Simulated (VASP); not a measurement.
A run of VASP 6.6.1 is set up as follows.

The input INCAR:

```
PREC = Accurate
ENCUT = 520
EDIFF = 1E-6
ISMEAR = -1
SIGMA = 0.05
LREAL = False
LASPH = True
NELM = 150
ALGO = Normal
ISIF = 2
LWAVE = False
LCHARG = True
MAGMOM = 0 0 0 0 0 0
LORBIT = 11
LSORBIT = True
GGA_COMPAT = False
LORBMOM = True
LVHAR = True
NBANDS = 36
```

Contents of KPOINTS:

```
Automatic mesh
0
Gamma
  12 12 12
```

File POSCAR:

```
Hg
1.0
    0.0000000000      3.1777169821      3.1777169821
    3.1777169821      0.0000000000      3.1777169821
    3.1777169821      3.1777169821      0.0000000000
Hg
2
Direct
   -0.1250000000     -0.1250000000     -0.1250000000
    0.1250000000      0.1250000000      0.1250000000
```

Potentials or basis: VASP PAW LDA potentials, release 64 (Hg).

Run with:

```console
$ cat potpaw_LDA.64/Hg/POTCAR > POTCAR
$ mpirun -np 1 vasp_ncl > vasp.out
```

Question: Estimate the pressure.

Answer: 0.9 GPa.

Question: What does it give for the net moment?

Answer: 0.00 μB per cell.

Moments on the atoms (μB; x, y, z):
```
Hg  0.00 0.00 0.00
Hg  0.00 0.00 0.00
```

The LDA single point with spin-orbit coupling behind this (2 atoms in its input) took 8.6 min of wall time on one MPI rank of Intel Xeon 8259CL. The host was shared with other jobs.
